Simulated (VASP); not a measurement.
Write the native input for VASP 6.6.1 that does the following.

- Task: single point
- Functional: PBE
- Dispersion: D4
- Potentials or basis: VASP PAW PBE potentials, release 64 (As_d, H)
- Cutoff: 400 eV
- k mesh: 1 × 1 × 1
- Occupations: gaussian, width 0.005 eV
- Spin: no spin polarisation
- Dipole correction: no
- Further INCAR settings: ALGO = Normal; EDIFF = 1e-06; NBANDS = 17; NELMDL = -8

The structure of AsH3 lies in POSCAR:

```
AsH3
1.0
   12.5572003111      0.0000000000      0.0000000000
    0.0000000000     13.0572003111      0.0000000000
    0.0000000000      0.0000000000     13.5572003111
As H
1 3
Direct
    0.5262628400      0.5096004700      0.4578352900
    0.5290580700      0.4128441100      0.5217632200
    0.5511202500      0.5766399000      0.5477206000
    0.4063777000      0.5214262000      0.4756737900
```

One way to write it, as run:

INCAR

```
PREC     = Accurate       # precision mode
ENCUT    = 400            # plane-wave cutoff, eV
EDIFF    = 1E-6           # SCF threshold, eV
ISMEAR   = 0              # smearing method
SIGMA    = 0.005          # smearing width, eV
LREAL    = False          # projectors in reciprocal space
LASPH    = True           # aspherical terms in the spheres
NELM     = 120            # most SCF steps
ALGO     = Normal         # electronic algorithm
ISIF     = 2              # what is computed and relaxed
LWAVE    = False          # write WAVECAR
LCHARG   = False          # write CHGCAR
GGA      = PE             # functional
IVDW     = 13             # dispersion correction
NBANDS   = 17             # bands
GGA_COMPAT= False        
NELMDL   = -8
```

KPOINTS

```
Automatic mesh
0
Gamma
  1 1 1
```

Potentials or basis: VASP PAW PBE potentials, release 64 (As_d, H).

Command:

```console
$ cat potpaw_PBE.64/As_d/POTCAR potpaw_PBE.64/H/POTCAR > POTCAR
$ mpirun -np 1 vasp_gam > vasp.out
```

It gave:

```yaml
Largest_force: 0.031 eV/Å
Gap_between_the_frontier_levels: 5.97 eV
Dispersion_energy_per_atom: -0.008 eV
```

Run time: 110 s on 1 thread of Intel(R) Xeon(R) Platinum 8259CL CPU @ 2.50GHz (Skylake/Cascade Lake) (shared host), peak memory 1.1 GiB.
